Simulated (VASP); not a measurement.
Set up this calculation in VASP 6.6.1, as the native input.

* Task: single point
* Functional: PBEsol
* Potentials or basis: VASP PAW PBE potentials, release 64 (Mg, Si, O)
* Cutoff: 520 eV
* k mesh: 1 × 1 × 1, shifted
* Occupations: fermi-dirac, width 0.05 eV
* Spin: no spin polarisation
* Dipole correction: no
* Further INCAR settings: LREAL = Auto; ALGO = Normal; EDIFF = 1e-06; NBANDS = 185; ISYM = 0

The structure of Mg64Si32O (a cell with a defect) lies in POSCAR:

```
Mg64Si32O
1.0
   12.6494980000      0.0000000000      0.0000000000
    0.0000000000     12.6494980000      0.0000000000
    0.0000000000      0.0000000000     12.6494980000
Mg Si O
64 32 1
Direct
    0.3753640000      0.1243280000      0.1238640000
    0.3754400000      0.1280660000      0.6250040000
    0.3754410000      0.6255020000      0.1276380000
    0.3665760000      0.6270840000      0.6267160000
    0.8756220000      0.1260360000      0.1255460000
    0.8757380000      0.1262060000      0.6251500000
    0.8757470000      0.6255650000      0.1257630000
    0.8759400000      0.6265540000      0.6261260000
    0.1267310000      0.3755310000      0.1264980000
    0.1247550000      0.3760480000      0.6261790000
    0.1256110000      0.8761280000      0.1255060000
    0.1249160000      0.8775890000      0.6266440000
    0.6253700000      0.3751510000      0.1238270000
    0.6282030000      0.3729770000      0.6290350000
    0.6252370000      0.8751540000      0.1259430000
    0.6255820000      0.8761740000      0.6245370000
    0.1267160000      0.1269290000      0.3750750000
    0.1256260000      0.1259450000      0.8757120000
    0.1248120000      0.6265780000      0.3756480000
    0.1248830000      0.6271000000      0.8772080000
    0.6254000000      0.1242520000      0.3746730000
    0.6251870000      0.1264780000      0.8746810000
    0.6281710000      0.6296490000      0.3723930000
    0.6255720000      0.6249920000      0.8757450000
    0.1254110000      0.1257310000      0.1252800000
    0.1265280000      0.1267250000      0.6257370000
    0.1265170000      0.6261670000      0.1263010000
    0.1223400000      0.6267980000      0.6263780000
    0.6256530000      0.1246110000      0.1241160000
    0.6246190000      0.1256050000      0.6250080000
    0.6246220000      0.6254620000      0.1251140000
    0.6305920000      0.6270330000      0.6265520000
    0.3784090000      0.3783190000      0.3779280000
    0.3745110000      0.3763350000      0.8751960000
    0.3745390000      0.8755630000      0.3758460000
    0.3753100000      0.8753560000      0.8749260000
    0.8760110000      0.3762310000      0.3758070000
    0.8763840000      0.3762310000      0.8763580000
    0.8763940000      0.8767440000      0.3757820000
    0.8745620000      0.8763070000      0.8758800000
    0.3753680000      0.3751310000      0.1256550000
    0.3718710000      0.3836310000      0.6210490000
    0.3753810000      0.8755850000      0.1254170000
    0.3749760000      0.8766030000      0.6247310000
    0.8761270000      0.3756160000      0.1252760000
    0.8756340000      0.3760790000      0.6256700000
    0.8751620000      0.8754410000      0.1252260000
    0.8757410000      0.8769980000      0.6251900000
    0.3753620000      0.1260880000      0.3746720000
    0.3753920000      0.1259100000      0.8751100000
    0.3720950000      0.6213890000      0.3833350000
    0.3749380000      0.6252000000      0.8762530000
    0.8761490000      0.1257420000      0.3751560000
    0.8751430000      0.1256890000      0.8750300000
    0.8756040000      0.6260620000      0.3756840000
    0.8757550000      0.6256190000      0.8766000000
    0.1261890000      0.3760480000      0.3756240000
    0.1248010000      0.3753530000      0.8768300000
    0.1248040000      0.8771950000      0.3749320000
    0.1255530000      0.8762290000      0.8758070000
    0.6262430000      0.3689020000      0.3684850000
    0.6251660000      0.3759240000      0.8756770000
    0.6251950000      0.8761610000      0.3754360000
    0.6252390000      0.8745840000      0.8741530000
    0.0001590000      0.0008400000      0.0003910000
    0.0016290000      0.0025490000      0.5004480000
    0.0016160000      0.5008910000      0.0021480000
    0.0003730000      0.5009210000      0.5005040000
    0.5009170000      0.9993110000      0.9988040000
    0.4996540000      0.0012040000      0.5002940000
    0.4996470000      0.5007510000      0.0007780000
    0.5244100000      0.4976950000      0.4970050000
    0.2507040000      0.2504730000      0.0004850000
    0.2520530000      0.2520640000      0.5000540000
    0.2511020000      0.7511400000      0.0009130000
    0.2476350000      0.7533750000      0.5008200000
    0.7509030000      0.2507080000      0.9999180000
    0.7512960000      0.2502340000      0.4996870000
    0.7499420000      0.7505170000      0.0006440000
    0.7528850000      0.7529740000      0.5002390000
    0.2506740000      0.0009120000      0.2500400000
    0.2511210000      0.0013270000      0.7506960000
    0.2521210000      0.5005150000      0.2516860000
    0.2475350000      0.5012650000      0.7530420000
    0.7509320000      0.0003740000      0.2502300000
    0.7499110000      0.0010840000      0.7501090000
    0.7512360000      0.5001240000      0.2498650000
    0.7528960000      0.5006930000      0.7525470000
    0.0007700000      0.2510220000      0.2505470000
    0.0003970000      0.2507420000      0.7507290000
    0.0004040000      0.7511300000      0.2503120000
    0.9996510000      0.7520410000      0.7515960000
    0.4995020000      0.2480000000      0.2475570000
    0.4978090000      0.2534100000      0.7497470000
    0.4978550000      0.7503280000      0.2527980000
    0.4993130000      0.7479070000      0.7474830000
    0.3840140000      0.5130130000      0.5129930000
```

The input as run:

INCAR

```
SYSTEM = Mg64Si32O
PREC = Accurate
ENCUT = 520
EDIFF = 1E-6
ISMEAR = -1
SIGMA = 0.05
LREAL = Auto
LASPH = .TRUE.
NELM = 80
ALGO = Normal
ISIF = 2
LWAVE = .FALSE.
LCHARG = .TRUE.
GGA = PS
LELF = .TRUE.
LVHAR = .TRUE.
NBANDS = 185
ISYM = 0
```

KPOINTS

```
Automatic mesh
0
Gamma
  1 1 1
  0.25 0.25 0.25
```

Potentials or basis: VASP PAW PBE potentials, release 64 (Mg, Si, O).

Command:

```console
$ cat potpaw_PBE.64/Mg/POTCAR potpaw_PBE.64/Si/POTCAR potpaw_PBE.64/O/POTCAR > POTCAR
$ mpirun -np 1 vasp_std > vasp.out
```

It gave:

```
Pressure               : 0.1 GPa
Largest force          : 0.230 eV/Å
Band gap on the k mesh : 0.46 eV
```

Caveat: the PAW data sets were made with another functional, which shifts forces and pressure a little.

Wall time 87 min on 1 thread of Oxide Virtual Turin-like Processor (shared host), peak memory 2.3 GiB.
